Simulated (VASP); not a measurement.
Input of a VASP 6.6.1 run:

File INCAR:

```
PREC     = Accurate       # precision mode
ENCUT    = 520            # plane-wave cutoff, eV
EDIFF    = 1E-7           # SCF threshold, eV
ISMEAR   = 0              # smearing method
SIGMA    = 0.1            # smearing width, eV
LREAL    = F              # projectors in reciprocal space
LASPH    = T              # aspherical terms in the spheres
NELM     = 60             # most SCF steps
ALGO     = Fast           # electronic algorithm
ISIF     = 2              # what is computed and relaxed
LWAVE    = F              # write WAVECAR
LCHARG   = F              # write CHGCAR
LDIPOL   = T            
IDIPOL   = 3            
DIPOL    = 0.5 0.5 0.359
GGA      = PE             # functional
IBRION   = 2              # ionic algorithm
NSW      = 36             # ionic steps
EDIFFG   = -0.025         # ionic threshold
```

The input KPOINTS:

```
Automatic mesh
0
Gamma
  8 8 1
```

POSCAR

```
Si4Mo2S
1.0
    3.2169717406      0.0000000000      0.0000000000
    0.0000000000      3.2169717406      0.0000000000
    0.0000000000      0.0000000000     21.8787970309
Si Mo S
4 2 1
Selective dynamics
Direct
    0.0000000000      0.0000000000      0.1828254083  F F F
    0.0000000000      0.0000000000      0.3015081460  F F F
    0.5000000000      0.5000000000      0.3593659940  F F F
    0.5000000000      0.5000000000      0.4743769512  F F F
    0.5000000000      0.5000000000      0.2421667771  F F F
    0.0000000000      0.0000000000      0.4192862009  F F F
    0.7500000000      1.0000000000      0.5349488295  F F T
```

Potentials or basis: VASP PAW PBE potentials, release 64 (Si, Mo_sv, S).

Command:

```console
$ cat potpaw_PBE.64/Si/POTCAR potpaw_PBE.64/Mo_sv/POTCAR potpaw_PBE.64/S/POTCAR > POTCAR
$ mpirun -np 1 vasp_std > vasp.out
```

Task: What does it give for the band gap on the k mesh?

Result: Zero (bands 25 and 26 overlap by 0.54 eV).

Task: What does it give for the energy gained by relaxing?

Result: 0.3 meV/atom.

Step by step:
| step | energy change (eV) | largest force on free atoms (eV/Å) | pressure (GPa) |
| --- | --- | --- | --- |
| 1 | 0.0000 | 0.2211 | 1.02 |
| 2 | -0.0016 | 0.0872 | 0.93 |
| 3 | -0.0019 | 0.0012 | 0.87 |

Timing: the PBE relaxation behind this (7 atoms in its input) took 11 min (wall time) on one MPI rank of virtual AMD Turin. The host was shared with other jobs.
